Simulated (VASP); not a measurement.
# AlN (I-4m2) in VASP: further runs

Runs on AlN. Level: PBE. Tasks: relaxation of the atoms, single point.

Program: VASP 6.6.1. These are calculated values, not measurements. Logs are shortened: lines on timing, memory, paths and dates and some standing lists are left out, and cuts for length are marked.

## Step 1: The cell of the first run

Symmetry: I-4m2, No. 119, tetragonal system. Conventional cell: a = 3.082 Å, b = 3.082 Å, c = 4.467 Å, α = 90.00°, β = 90.00°, γ = 90.00°. Within 2.5 Å of Al (site symmetry -4m2) lie 4 N at 1.90 Å. N (site symmetry -4m2) has 4 Al at 1.90 Å within 2.5 Å.

## Step 2: Relaxation of the atoms, PBE (strained cell)

The input, INCAR:

```
SYSTEM = AlN
ALGO     = Normal         ! electronic algorithm
EDIFF    = 1E-7           ! SCF threshold, eV
EDIFFG   = -0.002         ! ionic threshold
ENCUT    = 520            ! plane-wave cutoff, eV
GGA      = PE             ! functional
GGA_COMPAT= .False.      
IBRION   = 2              ! ionic algorithm
ISIF     = 2              ! what is computed and relaxed
ISMEAR   = 0              ! smearing method
LASPH    = .True.         ! aspherical terms in the spheres
LCHARG   = .False.        ! write CHGCAR
LREAL    = .False.        ! projectors in reciprocal space
LWAVE    = .False.        ! write WAVECAR
NELM     = 120            ! most SCF steps
NELMIN   = 4            
NSW      = 60             ! ionic steps
PREC     = Accurate       ! precision mode
SIGMA    = 0.02           ! smearing width, eV
```

The input, KPOINTS:

```
k-points
0
Gamma
  8 8 8
  0 0 0
```

The input, POSCAR:

```
AlN
1.0
    0.0000000000      2.1792434307      2.2336173605
    2.1792434307      0.0000000000      2.2336173605
    2.1792434307      2.1792434307      0.0000000000
Al N
1 1
Direct
    0.0000000000      0.0000000000      0.0000000000
    0.2500000000      0.2500000000      0.2500000000
```

Potentials or basis: VASP PAW PBE potentials, release 64 (Al, N).

Launch:

```bash
> cat potpaw_PBE.64/Al/POTCAR potpaw_PBE.64/N/POTCAR > POTCAR
> mpirun -np 1 vasp_std > vasp.out
```

OUTCAR:

```text
SYSTEM = AlN
   EDIFF = 1E-7
   EDIFFG = -0.002
   ENCUT = 520
   GGA = PE
   IBRION = 2
   ISIF = 2
   ISMEAR = 0
   LASPH = .True.
   LREAL = .False.
   NELM = 120
   NELMIN = 4
   NSW = 60
   PREC = Accurate

 ion  position               nearest neighbor table
   1  0.000  0.000  0.000-   2 1.90   2 1.90   2 1.90   2 1.90
   2  0.250  0.250  0.250-   1 1.90   1 1.90   1 1.90   1 1.90

  LATTYP: Found a body centered tetragonal cell.
 ALAT       =     3.0819156154
 C/A-ratio  =     1.4494993629

  Lattice vectors:

 A1 = (  -2.1792434307,   0.0000000000,   2.2336173605)
 A2 = (   2.1792434307,   0.0000000000,   2.2336173605)
 A3 = (   0.0000000000,   2.1792434307,  -2.2336173605)

Analysis of symmetry for initial positions (statically):
=====================================================================
 Subroutine PRICEL returns:
 Original cell was already a primitive cell.

 Routine SETGRP: Setting up the symmetry group for a
 body centered tetragonal supercell.

 Subroutine GETGRP returns: Found  8 space group operations
 (whereof  8 operations were pure point group operations)
 out of a pool of 16 trial point group operations.

The static configuration has the point symmetry D_2d.

Analysis of symmetry for dynamics (positions and initial velocities):
=====================================================================
 Subroutine PRICEL returns:
 Original cell was already a primitive cell.

 Routine SETGRP: Setting up the symmetry group for a
 body centered tetragonal supercell.

 Subroutine GETGRP returns: Found  8 space group operations
 (whereof  8 operations were pure point group operations)
 out of a pool of 16 trial point group operations.

The dynamic configuration has the point symmetry D_2d.

 Subroutine INISYM returns: Found  8 space group operations
 (whereof  8 operations are pure point group operations),
 and found     1 'primitive' translations

----------------------------------------------------------------------------------------

                                     Primitive cell

  volume of cell :      21.2154

  direct lattice vectors                    reciprocal lattice vectors
     0.000000000  2.179243431  2.233617360    -0.229437424  0.229437424  0.223852128
     2.179243431  0.000000000  2.233617360     0.229437424 -0.229437424  0.223852128
     2.179243431  2.179243431  0.000000000     0.229437424  0.229437424 -0.223852128

  length of vectors
     3.120600654  3.120600654  3.081915615     0.394198984  0.394198984  0.394198984

  position of ions in fractional coordinates (direct lattice)
     0.000000000  0.000000000  0.000000000
     0.250000000  0.250000000  0.250000000

  ion indices of the primitive-cell ions
   primitive index   ion index
                 1           1
                 2           2

----------------------------------------------------------------------------------------

 KPOINTS: k-points

Automatic generation of k-mesh.
 Grid dimensions read from file:
 generate k-points for:    8    8    8

 Generating k-lattice:

  Cartesian coordinates                     Fractional coordinates (reciprocal lattice)
    -0.028679678  0.028679678  0.027981516     0.125000000  0.000000000  0.000000000
     0.028679678 -0.028679678  0.027981516     0.000000000  0.125000000  0.000000000
     0.028679678  0.028679678 -0.027981516    -0.000000000 -0.000000000  0.125000000

  Length of vectors
     0.049274873  0.049274873  0.049274873

  Shift w.r.t. Gamma in fractional coordinates (k-lattice)
     0.000000000  0.000000000  0.000000000

 Subroutine IBZKPT returns following result:
 ===========================================

 Found     59 irreducible k-points:

 Following reciprocal coordinates:
            Coordinates               Weight
  0.000000  0.000000  0.000000      1.000000
  0.125000  0.000000  0.000000      8.000000
  0.250000  0.000000  0.000000      8.000000
  0.375000 -0.000000  0.000000      8.000000
  0.500000  0.000000  0.000000      4.000000
  0.125000  0.125000  0.000000      2.000000
[... 16 lines left out ...]
[... 46 lines left out ...]
  band No.  band energies     occupation
      1      -9.0749      2.00000
      2       5.7311      2.00000
      3       5.8388      2.00000
      4       5.8388      2.00000
      5       9.8355      0.00000
      6      18.1764      0.00000
      7      18.1764      0.00000
      8      18.2028      0.00000

 k-point     2 :       0.1250    0.0000    0.0000
  band No.  band energies     occupation
      1      -8.8525      2.00000
      2       4.6243      2.00000
      3       5.6784      2.00000
      4       5.7713      2.00000
      5      10.7835      0.00000
      6      17.5926      0.00000
      7      18.3358      0.00000
      8      18.3833      0.00000

 k-point     3 :       0.2500    0.0000    0.0000
  band No.  band energies     occupation
      1      -8.2433      2.00000
      2       2.5697      2.00000
      3       5.4757      2.00000
      4       5.6194      2.00000
      5      12.0997      0.00000
      6      16.5665      0.00000
      7      17.8392      0.00000
      8      18.1565      0.00000

 k-point     4 :       0.3750   -0.0000    0.0000
  band No.  band energies     occupation
      1      -7.4761      2.00000
      2       0.7813      2.00000
      3       5.2917      2.00000
      4       5.4812      2.00000
      5      12.8083      0.00000
      6      15.8144      0.00000
      7      16.9925      0.00000
      8      17.3878      0.00000

 k-point     5 :       0.5000    0.0000    0.0000
  band No.  band energies     occupation
      1      -7.0789      2.00000
      2       0.0239      2.00000
      3       5.2200      2.00000
      4       5.4276      2.00000
      5      12.9913      0.00000
      6      15.5443      0.00000
      7      16.6462      0.00000
      8      17.0601      0.00000
[... 177 lines left out ...]
 k-point    22 :       0.1250    0.0000    0.1250
  band No.  band energies     occupation
      1      -8.7742      2.00000
      2       4.6911      2.00000
      3       5.4254      2.00000
      4       5.5114      2.00000
      5      11.0621      0.00000
      6      17.2540      0.00000
      7      18.4524      0.00000
      8      18.7247      0.00000

 k-point    23 :       0.2500    0.0000    0.1250
  band No.  band energies     occupation
      1      -8.2898      2.00000
      2       3.1605      2.00000
      3       5.1718      2.00000
      4       5.3250      2.00000
      5      12.0473      0.00000
      6      16.5432      0.00000
      7      17.5530      0.00000
      8      18.6647      0.00000

 k-point    24 :       0.3750   -0.0000    0.1250
  band No.  band energies     occupation
      1      -7.5617      2.00000
      2       1.4129      2.00000
      3       4.9570      2.00000
      4       5.0822      2.00000
      5      12.7710      0.00000
      6      15.5066      0.00000
      7      17.2609      0.00000
      8      18.0418      0.00000

 [... further k-points ...]

------------------------ aborting loop because EDIFF is reached ----------------------------------------

  FORCE on cell =-STRESS in cart. coord.  units (eV):
  Direction    XX          YY          ZZ          XY          YZ          ZX
  --------------------------------------------------------------------------------------
  -------------------------------------------------------------------------------------
  Total        0.2684968      0.2684968     -0.2003078      0.0000000      0.0000000     -0.0000000
  in kB       20.2768030     20.2768030    -15.1271853      0.0000000      0.0000000     -0.0000000
  external PRESSURE =       8.4754736 kB  Pullay stress =       0.0000000 kB

 VOLUME and BASIS-vectors are now :
 -----------------------------------------------------------------------------
  energy-cutoff  :      520.00
  volume of cell :       21.22
      direct lattice vectors                 reciprocal lattice vectors
     0.000000000  2.179243431  2.233617360    -0.229437424  0.229437424  0.223852128
     2.179243431  0.000000000  2.233617360     0.229437424 -0.229437424  0.223852128
     2.179243431  2.179243431  0.000000000     0.229437424  0.229437424 -0.223852128

 POSITION                                       TOTAL-FORCE (eV/Angst)
 -----------------------------------------------------------------------------------
      0.00000      0.00000      0.00000         0.000000      0.000000     -0.000000
      1.08962      1.08962      1.11681        -0.000000     -0.000000      0.000000
 -----------------------------------------------------------------------------------
    total drift:                                0.000000      0.000000     -0.000000

  FREE ENERGIE OF THE ION-ELECTRON SYSTEM (eV)
  ---------------------------------------------------
  free  energy   TOTEN  =       -14.8432422303 eV

  energy  without entropy=      -14.8432422303  energy(sigma->0) =      -14.84324223

 reached required accuracy - stopping structural energy minimisation
```

It took 8.8 s on 1 thread of Intel Xeon (Emerald Rapids), shared host; peak memory 0.13 GiB.

What came out:

```
Free energy             : -14.8432 eV
Pressure after relaxing : 0.8 GPa
Band gap on the k mesh  : 3.24 eV (least direct gap 4.00 eV)
```

Final structure:
```xyz
2
Lattice="0.0000 2.1792 2.2336 2.1792 0.0000 2.2336 2.1792 2.1792 0.0000" Properties=species:S:1:pos:R:3 pbc="T T T"
Al    0.0000    0.0000    0.0000
N     1.0896    1.0896    1.1168
```

Levels at points of the mesh, in eV from the valence-band top:
| k point | band 1 | band 2 | band 3 | band 4 | band 5 | band 6 | band 7 | band 8 |
| --- | --- | --- | --- | --- | --- | --- | --- | --- |
| (0.00, 0.00, 0.00) | -14.91 | -0.11 | 0.00 | 0.00 | 4.00 | 12.34 | 12.34 | 12.36 |
| (0.50, 0.00, 0.00) | -12.92 | -5.81 | -0.62 | -0.41 | 7.15 | 9.71 | 10.81 | 11.22 |
| (0.50, 0.50, 0.00) | -12.37 | -5.04 | -1.66 | -1.66 | 3.35 | 8.72 | 13.39 | 15.60 |
| (0.50, 0.00, 0.50) | -12.26 | -4.81 | -1.86 | -1.85 | 3.24 | 8.34 | 13.81 | 15.04 |

Caveat: the cell differs from its parent crystal (strained cell).

## Step 3: Relaxation of the atoms, PBE (strained cell)

The input, INCAR:

```
ALGO = Normal ; EDIFF = 1E-7
EDIFFG = -0.002 ; ENCUT = 520
GGA = PE ; GGA_COMPAT = False
IBRION = 2 ; ISIF = 2
ISMEAR = 0 ; LASPH = True
LCHARG = False ; LREAL = False
LWAVE = False ; NELM = 120
NELMIN = 4 ; NSW = 60
PREC = Accurate ; SIGMA = 0.02
```

The input, KPOINTS:

```
k-points
0
Gamma
  8 8 8
```

The input, POSCAR:

```
AlN
1.0
    0.0000000000      2.1792434307      2.2144635266
    2.1792434307      0.0000000000      2.2144635266
    2.1792434307      2.1792434307      0.0000000000
Al N
1 1
Direct
    0.0000000000      0.0000000000      0.0000000000
    0.2500000000      0.2500000000      0.2500000000
```

Potentials or basis: VASP PAW PBE potentials, release 64 (Al, N).

Launch:

```bash
> cat potpaw_PBE.64/Al/POTCAR potpaw_PBE.64/N/POTCAR > POTCAR
> mpirun -np 1 vasp_std > vasp.out
```

It took 10 s on 1 thread of Intel Xeon 8481C, shared host; peak memory 0.13 GiB.

It converged, with:

```
Free energy             : -14.8434 eV
Pressure after relaxing : 2.6 GPa
Band gap on the k mesh  : 3.27 eV (least direct gap 4.09 eV)
```

Stress tensor (GPa, compression positive):
```
3.35 0.00 0.00
0.00 3.35 0.00
0.00 0.00 1.12
```

Final structure:
```yaml
crystal:
  lattice:
    - [0.00000, 2.17924, 2.21446]
    - [2.17924, 0.00000, 2.21446]
    - [2.17924, 2.17924, 0.00000]
  atoms:
    - { symbol: Al, position: [0.00000, 0.00000, 0.00000] }
    - { symbol: N, position: [0.25000, 0.25000, 0.25000] }
```

Levels at points of the mesh, in eV from the valence-band top:
```
           k point  band 2  band 3  band 4  band 5  band 6  band 7
(0.00, 0.00, 0.00)   -0.07    0.00    0.00    4.09   12.44   12.44
(0.50, 0.00, 0.00)   -5.84   -0.57   -0.43    7.26    9.78   10.93
(0.50, 0.50, 0.00)   -5.00   -1.70   -1.70    3.34    8.70   13.62
(0.50, 0.00, 0.50)   -4.85   -1.83   -1.83    3.27    8.45   13.90
```

Caveat: the cell differs from its parent crystal (strained cell).

## Step 4: Single point, PBE (strained cell)

The input, INCAR:

```
PREC     = Accurate       # precision mode
ENCUT    = 600            # plane-wave cutoff, eV
EDIFF    = 1E-6           # SCF threshold, eV
ISMEAR   = 0              # smearing method
SIGMA    = 0.02           # smearing width, eV
LREAL    = False          # projectors in reciprocal space
LASPH    = True           # aspherical terms in the spheres
NELM     = 120            # most SCF steps
ALGO     = Normal         # electronic algorithm
ISIF     = 2              # what is computed and relaxed
LWAVE    = False          # write WAVECAR
LCHARG   = True           # write CHGCAR
GGA      = PE             # functional
LELF     = True           # ELF
LVHAR    = True         
NBANDS   = 11             # bands
GGA_COMPAT= False
```

The input, KPOINTS:

```
regular mesh
0
Gamma
  8 8 8
```

The input, POSCAR:

```
AlN
1.0
    0.0000000000      2.1792434307      2.2336173605
    2.1792434307      0.0000000000      2.2336173605
    2.1792434307      2.1792434307      0.0000000000
Al N
1 1
Direct
    0.0000000000      0.0000000000      0.0000000000
    0.2500000000      0.2500000000      0.2500000000
```

Launch:

```bash
> cat potpaw_PBE.64/Al/POTCAR potpaw_PBE.64/N/POTCAR > POTCAR
> mpirun -np 1 vasp_std > vasp.out
```

Wall time 17 s (1 thread of Intel Xeon 8481C, shared host); peak memory 0.16 GiB.

It converged, with:

| Item | Value |
| --- | --- |
| Free energy | -14.8447 eV |
| Pressure | 0.7 GPa |
| Band gap on the k mesh | 3.24 eV (least direct gap 4.00 eV) |

Stress tensor (GPa, compression positive):
```
 1.89  0.00  0.00
 0.00  1.89  0.00
 0.00  0.00 -1.65
```

Levels at points of the mesh, in eV from the valence-band top:
```csv
k point,band 1,band 2,band 3,band 4,band 5,band 6,band 7,band 8,band 9
"(0.00, 0.00, 0.00)",-14.91,-0.11,0.00,0.00,4.00,12.34,12.34,12.36,17.07
"(0.50, 0.00, 0.00)",-12.92,-5.82,-0.62,-0.41,7.15,9.71,10.81,11.22,17.68
"(0.50, 0.50, 0.00)",-12.37,-5.04,-1.66,-1.66,3.35,8.72,13.39,15.60,15.60
"(0.50, 0.00, 0.50)",-12.27,-4.81,-1.86,-1.85,3.24,8.34,13.81,15.04,15.77
```

Caveat: the cell differs from its parent crystal (strained cell).

## Step 5: Relaxation of the atoms, PBE (strained cell)

The input, INCAR:

```
SYSTEM = AlN
PREC     = Accurate       ! precision mode
ENCUT    = 520            ! plane-wave cutoff, eV
EDIFF    = 1E-7           ! SCF threshold, eV
ISMEAR   = 0              ! smearing method
SIGMA    = 0.02           ! smearing width, eV
LREAL    = .FALSE.        ! projectors in reciprocal space
LASPH    = .TRUE.         ! aspherical terms in the spheres
NELM     = 120            ! most SCF steps
ALGO     = Normal         ! electronic algorithm
ISIF     = 2              ! what is computed and relaxed
LWAVE    = .FALSE.        ! write WAVECAR
LCHARG   = .FALSE.        ! write CHGCAR
GGA      = PE             ! functional
IBRION   = 2              ! ionic algorithm
NSW      = 60             ! ionic steps
EDIFFG   = -0.002         ! ionic threshold
GGA_COMPAT= .FALSE.      
NELMIN   = 4
```

The input, KPOINTS:

```
Automatic mesh
0
G
  8 8 8
  0 0 0
```

The input, POSCAR:

```
AlN
1.0
    0.0000000000      2.1792434307      2.2240001719
    2.1792434307      0.0000000000      2.2240001719
    2.1792434307      2.1792434307      0.0000000000
Al N
1 1
Direct
    0.0000000000      0.0000000000      0.0000000000
    0.2500000000      0.2500000000      0.2500000000
```

Launch:

```bash
> cat potpaw_PBE.64/Al/POTCAR potpaw_PBE.64/N/POTCAR > POTCAR
> mpirun -np 1 vasp_std > vasp.out
```

Wall time 4.6 s (1 thread of Intel Xeon 8481C, shared host); peak memory 0.13 GiB.

The run converged. Its results:

```yaml
Free_energy: -14.8437 eV
Pressure_after_relaxing: 1.7 GPa
Band_gap_on_the_k_mesh: 3.25 eV (least direct gap 4.04 eV)
```

Stress tensor (GPa, compression positive):
```
 2.68  0.00  0.00
 0.00  2.68  0.00
 0.00  0.00 -0.19
```

Final structure:
```yaml
crystal:
  lattice:
    - [0.00000, 2.17924, 2.22400]
    - [2.17924, 0.00000, 2.22400]
    - [2.17924, 2.17924, 0.00000]
  atoms:
    - { symbol: Al, position: [0.00000, 0.00000, 0.00000] }
    - { symbol: N, position: [0.25000, 0.25000, 0.25000] }
```

Levels at points of the mesh, in eV from the valence-band top:
```csv
k point,band 1,band 2,band 3,band 4,band 5,band 6,band 7,band 8
"(0.00, 0.00, 0.00)",-14.93,-0.09,0.00,0.00,4.04,12.39,12.39,12.41
"(0.50, 0.00, 0.00)",-12.92,-5.83,-0.59,-0.42,7.21,9.74,10.87,11.22
"(0.50, 0.50, 0.00)",-12.36,-5.02,-1.68,-1.68,3.35,8.71,13.50,15.64
"(0.50, 0.00, 0.50)",-12.27,-4.83,-1.85,-1.84,3.25,8.40,13.86,15.18
```

Caveat: the cell differs from its parent crystal (strained cell). A k mesh can miss the band edges.

## Step 6: Single point, PBE (strained cell)

The input, INCAR:

```
  ALGO = Normal
  EDIFF = 1E-6
  ENCUT = 600
  GGA = PE
  GGA_COMPAT = F
  ISIF = 2
  ISMEAR = 0
  LASPH = T
  LCHARG = T
  LELF = T
  LREAL = F
  LVHAR = T
  LWAVE = F
  NBANDS = 11
  NELM = 120
  PREC = Accurate
  SIGMA = 0.02
```

The input, KPOINTS:

```
k-points
0
Gamma
  8 8 8
```

POSCAR is that of step 5.

Potentials or basis: VASP PAW PBE potentials, release 64 (Al, N).

Launch:

```bash
> cat potpaw_PBE.64/Al/POTCAR potpaw_PBE.64/N/POTCAR > POTCAR
> mpirun -np 1 vasp_std > vasp.out
```

Wall time 19 s (1 thread of Intel Xeon 8481C, shared host); peak memory 0.16 GiB.

The run converged. Its results:

| Quantity | Value |
| --- | --- |
| Free energy | -14.8452 eV |
| Pressure | 1.6 GPa |
| Band gap on the k mesh | 3.25 eV (least direct gap 4.04 eV) |

Stress tensor (GPa, compression positive):
```
 2.54  0.00  0.00
 0.00  2.54  0.00
 0.00  0.00 -0.33
```

Levels at points of the mesh, in eV from the valence-band top:
| k point | band 1 | band 2 | band 3 | band 4 | band 5 | band 6 | band 7 | band 8 |
| --- | --- | --- | --- | --- | --- | --- | --- | --- |
| (0.00, 0.00, 0.00) | -14.93 | -0.09 | 0.00 | 0.00 | 4.04 | 12.39 | 12.39 | 12.41 |
| (0.50, 0.00, 0.00) | -12.92 | -5.83 | -0.59 | -0.42 | 7.21 | 9.74 | 10.87 | 11.22 |
| (0.50, 0.50, 0.00) | -12.36 | -5.02 | -1.68 | -1.68 | 3.35 | 8.71 | 13.50 | 15.64 |
| (0.50, 0.00, 0.50) | -12.27 | -4.83 | -1.85 | -1.84 | 3.25 | 8.40 | 13.86 | 15.18 |

Caveat: the cell differs from its parent crystal (strained cell). A k mesh can miss the band edges.

## Step 7: Summary

| task | cell | cutoff (eV) | gap on the mesh (eV) | pressure (GPa) |
| --- | --- | --- | --- | --- |
| relaxation of the atoms | atoms relaxed from a = 3.121, b = 3.121, c = 3.082 Å, angles 60.4, 60.4, 59.2°, 2 atoms | 520 | 3.24 | 0.8 |
| relaxation of the atoms | atoms relaxed from a = 3.107, b = 3.107, c = 3.082 Å, angles 60.3, 60.3, 59.5°, 2 atoms | 520 | 3.27 | 2.6 |
| single point | a = 3.121, b = 3.121, c = 3.082 Å, angles 60.4, 60.4, 59.2°, 2 atoms | 600 | 3.24 | 0.7 |
| relaxation of the atoms | atoms relaxed from a = 3.114, b = 3.114, c = 3.082 Å, angles 60.3, 60.3, 59.3°, 2 atoms | 520 | 3.25 | 1.7 |
| single point | a = 3.114, b = 3.114, c = 3.082 Å, angles 60.3, 60.3, 59.3°, 2 atoms | 600 | 3.25 | 1.6 |

Alike in all rows: level PBE; potentials or basis VASP PAW PBE potentials, release 64 (Al, N); no spin polarisation; k mesh 8 × 8 × 8; smearing gaussian 0.02 eV.

Total energies depend on the potentials used, so only differences within one code and one set of settings carry meaning.
